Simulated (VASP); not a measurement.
# Ge (Fd-3m) in VASP: single point with PBEsol

Aim: the single point of Ge with PBEsol.

Program: VASP 6.6.1. These are calculated values, not measurements. Logs are shortened: lines on timing, memory, paths and dates and some standing lists are left out, and cuts for length are marked.

## (1) The cell of the first run

Symmetry: Fd-3m, No. 227, cubic system. Conventional cell: a = 5.676 Å, b = 5.676 Å, c = 5.676 Å, α = 90.00°, β = 90.00°, γ = 90.00°. Ge (site symmetry -43m) has 4 Ge at 2.46 Å within 3.2 Å.

## (2) Single point, PBEsol

The input, INCAR:

```
ALGO     = Normal         # electronic algorithm
EDIFF    = 1E-6           # SCF threshold, eV
ENCUT    = 500            # plane-wave cutoff, eV
GGA      = PS             # functional
GGA_COMPAT= False        
ISIF     = 2              # what is computed and relaxed
ISMEAR   = -1             # smearing method
LASPH    = True           # aspherical terms in the spheres
LCHARG   = True           # write CHGCAR
LELF     = True           # ELF
LREAL    = False          # projectors in reciprocal space
LVHAR    = True         
LWAVE    = False          # write WAVECAR
NBANDS   = 21             # bands
NELM     = 120            # most SCF steps
PREC     = Accurate       # precision mode
SIGMA    = 0.02           # smearing width, eV
```

The input, KPOINTS:

```
k-points
0
Gamma
  10 10 10
```

The input, POSCAR:

```
Ge
1.0
    0.0000000000      2.8378149678      2.8378149678
    2.8378149678      0.0000000000      2.8378149678
    2.8378149678      2.8378149678      0.0000000000
Ge
2
Direct
   -0.1250000000     -0.1250000000     -0.1250000000
    0.1250000000      0.1250000000      0.1250000000
```

Potentials or basis: VASP PAW PBE potentials, release 64 (Ge_d).

The run is started by

```
cat potpaw_PBE.64/Ge_d/POTCAR > POTCAR
mpirun -np 1 vasp_std > vasp.out
```

OUTCAR:

```text
EDIFF = 1E-6
   ENCUT = 500
   GGA = PS
   ISIF = 2
   ISMEAR = -1
   LASPH = True
   LREAL = False
   NELM = 120
   PREC = Accurate

 ion  position               nearest neighbor table
   1  0.875  0.875  0.875-   2 2.46   2 2.46   2 2.46   2 2.46
   2  0.125  0.125  0.125-   1 2.46   1 2.46   1 2.46   1 2.46

  LATTYP: Found a face centered cubic cell.
 ALAT       =     5.6756299356

  Lattice vectors:

 A1 = (   0.0000000000,   2.8378149678,   2.8378149678)
 A2 = (   2.8378149678,   0.0000000000,   2.8378149678)
 A3 = (   2.8378149678,   2.8378149678,   0.0000000000)

Analysis of symmetry for initial positions (statically):
=====================================================================
 Subroutine PRICEL returns:
 Original cell was already a primitive cell.

 Routine SETGRP: Setting up the symmetry group for a
 face centered cubic supercell.

 Subroutine GETGRP returns: Found 48 space group operations
 (whereof 12 operations were pure point group operations)
 out of a pool of 48 trial point group operations.

The static configuration has the point symmetry D_3d.
 The point group associated with its full space group is O_h .

Analysis of symmetry for dynamics (positions and initial velocities):
=====================================================================
 Subroutine PRICEL returns:
 Original cell was already a primitive cell.

 Routine SETGRP: Setting up the symmetry group for a
 face centered cubic supercell.

 Subroutine GETGRP returns: Found 48 space group operations
 (whereof 12 operations were pure point group operations)
 out of a pool of 48 trial point group operations.

The dynamic configuration has the point symmetry D_3d.
 The point group associated with its full space group is O_h .

 Subroutine INISYM returns: Found 48 space group operations
 (whereof 12 operations are pure point group operations),
 and found     1 'primitive' translations

----------------------------------------------------------------------------------------

                                     Primitive cell

  volume of cell :      45.7069

  direct lattice vectors                    reciprocal lattice vectors
     0.000000000  2.837814968  2.837814968    -0.176191896  0.176191896  0.176191896
[... 80 lines left out ...]
   ISPIN  =      1    spin polarized calculation?
   LNONCOLLINEAR =      F non collinear calculations
   LSORBIT =      F    spin-orbit coupling
   LASPH  =      T    aspherical Exc in radial PAW
   ENCUT  =  500.0 eV  36.75 Ry    6.06 a.u.   7.32  7.32  7.32*2*pi/ulx,y,z
   NELM   =    120;   NELMIN=  2; NELMDL= -5     # of ELM steps
   EDIFF  = 0.1E-05   stopping-criterion for ELM
   LREAL  =      F    real-space projection
   EDIFFG = 0.1E-04   stopping-criterion for IOM
   NSW    =      0    number of steps for IOM
   IBRION =     -1    ionic relax: 0-MD 1-quasi-New 2-CG
   NFREE  =      0    steps in history (QN), initial steepest desc. (CG)
   ISIF   =      2    stress and relaxation
   ISYM   =      2    0-nonsym 1-usesym 2-fastsym
   POTIM  = 0.5000    time-step for ionic-motion
   TEBEG  =    0.0;   TEEND  =   0.0 temperature during run
   PSTRESS=    0.0 pullay stress
   NELECT =      28.0000    total number of electrons
   NUPDOWN=      -1.0000    fix difference up-down
   EMIN   =  10.00;   EMAX   =-10.00  energy-range for DOS
   EFERMI =   0.00;   METHOD = LEGACY
   ISMEAR =    -1;   SIGMA  =   0.02  broadening in eV -4-tet -1-fermi 0-gaus
   EFERMI_NEDOS =   21; number of points for ismear=-14 and -15
   IALGO  =     38    algorithm
   IMIX   =      4    mixing-type and parameters
     AMIX     =   0.40;   BMIX     =  1.00
     AMIX_MAG =   1.60;   BMIX_MAG =  1.00
  volume/ion in A,a.u.               =      22.85       154.22
  Fermi-wavevector in a.u.,A,eV,Ry     =   1.390380  2.627437 26.302182  1.933156
  Thomas-Fermi vector in A             =   2.514320
   LORBIT       =      0    0 simple, 1 ext, 2 COOP (PROOUT), +10 PAW based schemes
   GGA     = PS    functional components
   LHFCALC =     F    Hartree Fock is set to
   AEXX    =    0.0000 exact exchange contribution
   IVDW    =     0    specifies the selected vdW correction
   LEPSILON=     F    determine dielectric tensor
   LRPA    =     F    only Hartree local field effects (RPA)
 non-spin polarized calculation
  energy-cutoff  :      500.00
  volume of cell :       45.71
 maximum number of plane-waves:      1211
 NGX is ok and might be reduce to    30

 number of electron      27.9999978 magnetization

 Free energy of the ion-electron system (eV)
  ---------------------------------------------------
  ext. energy  EPLUGINS =         0.00000000
  ---------------------------------------------------
  free energy    TOTEN  =        -9.87101466 eV

  energy without entropy =       -9.87092106  energy(sigma->0) =       -9.87096786

 E-fermi :   4.7828     XC(G=0): -10.0836

 val. band max:        4.7707445086   @ k =   0.0000   0.0000   0.0000
 cond. band min:       4.8645943560   @ k =   0.5000   0.0000   0.0000
 fundamental gap:      0.0938498475
 Fermi energy:         4.7827677076

 k-point     1 :       0.0000    0.0000    0.0000
  band No.  band energies     occupation
      1     -19.9784      2.00000
      2     -19.9784      2.00000
      3     -19.9784      2.00000
      4     -19.9425      2.00000
      5     -19.9425      2.00000
      6     -19.7355      2.00000
[... 565 lines left out ...]
     20      16.2419      0.00000
     21      16.4761      0.00000

 [... further k-points ...]

------------------------ aborting loop because EDIFF is reached ----------------------------------------

  FORCE on cell =-STRESS in cart. coord.  units (eV):
  Direction    XX          YY          ZZ          XY          YZ          ZX
  --------------------------------------------------------------------------------------
  -------------------------------------------------------------------------------------
  Total       -0.1200314     -0.1200314     -0.1200314      0.0000000      0.0000000     -0.0000000
  in kB       -4.2074902     -4.2074902     -4.2074902      0.0000000      0.0000000     -0.0000000
  external PRESSURE =      -4.2074902 kB  Pullay stress =       0.0000000 kB

 VOLUME and BASIS-vectors are now :
 -----------------------------------------------------------------------------
  energy-cutoff  :      500.00
  volume of cell :       45.71
      direct lattice vectors                 reciprocal lattice vectors
     0.000000000  2.837814968  2.837814968    -0.176191896  0.176191896  0.176191896
     2.837814968  0.000000000  2.837814968     0.176191896 -0.176191896  0.176191896
     2.837814968  2.837814968  0.000000000     0.176191896  0.176191896 -0.176191896

 POSITION                                       TOTAL-FORCE (eV/Angst)
 -----------------------------------------------------------------------------------
      4.96618      4.96618      4.96618         0.000000      0.000000      0.000000
      0.70945      0.70945      0.70945        -0.000000     -0.000000     -0.000000
 -----------------------------------------------------------------------------------
    total drift:                               -0.000000      0.000000      0.000000

  FREE ENERGIE OF THE ION-ELECTRON SYSTEM (eV)
  ---------------------------------------------------
  free  energy   TOTEN  =        -9.8710146641 eV

  energy  without entropy=       -9.8709210556  energy(sigma->0) =       -9.87096786
```

Wall time 31 s (1 thread of Intel Xeon 8481C, shared host); peak memory 0.18 GiB.

What came out:

```
Free energy            : -9.8710 eV
Pressure               : -0.4 GPa
Band gap on the k mesh : zero (filled and empty bands touch)
```

Caveat: semilocal functionals underestimate gaps, and a narrow one can read as zero; the PAW data sets were made with another functional, which shifts forces and pressure a little.

The gap in the log of VASP goes by the Fermi energy; the results here count the filled bands.